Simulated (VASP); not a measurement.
Runs of VASP 6.6.1 on Tb2PbF. The structure is that of space group P6/mmm (No. 191), or close to it. The cells are those of the table. The cell was generated, and may not be a known phase.

```csv
task,cell,k mesh,gap on the mesh (eV),pressure (GPa)
relaxation of cell and atoms,"relaxed from a = 4.550, b = 4.550, c = 5.256 Å, angles 90.0, 90.0, 120.0°, 4 atoms",6 × 6 × 4,none,0.1
single point,"a = 4.550, b = 4.550, c = 5.256 Å, angles 90.0, 90.0, 120.0°, 4 atoms",6 × 6 × 4,none,40.7
single point,"a = 5.753, b = 5.753, c = 4.660 Å, angles 90.0, 90.0, 120.0°, 4 atoms",12 × 12 × 10,none,0.0
single point,"a = 5.735, b = 5.735, c = 4.660 Å, angles 90.0, 90.0, 120.0°, 4 atoms",6 × 6 × 4,none,(a)
```

Alike in all rows: level PBE; potentials or basis VASP PAW PBE potentials, release 64 (Tb_3, Pb_d, F), 4f in core; no spin polarisation; cutoff (eV) 600; smearing gaussian 0.1 eV.

Task: Fill in the values left out.

Result: (a) 0.2.

Caveats: spin-orbit coupling is left out, which moves the levels of the heavy elements; the 4f electrons are frozen in the core, so they carry no moment and show no levels; the run has no spin polarisation; the stress differs along the axes, from -1 to 61 GPa (at least some runs).

A k mesh can miss the band edges, and the runs leave out spin-orbit coupling on Pb, Tb.

A gap of «none» marks levels without a gap at the run's occupations.

Wall times with 4 atoms in the input: PBE single point (3 runs), 48 s to 9.8 min each; PBE cell relaxation, 9.8 min. They ran on one MPI rank of Intel Xeon Platinum 8488C (Sapphire Rapids). Launch command: `mpirun -np 1 vasp_std > vasp.out`. Each time covers all that its run computed. The hosts were shared, so the times are rough.
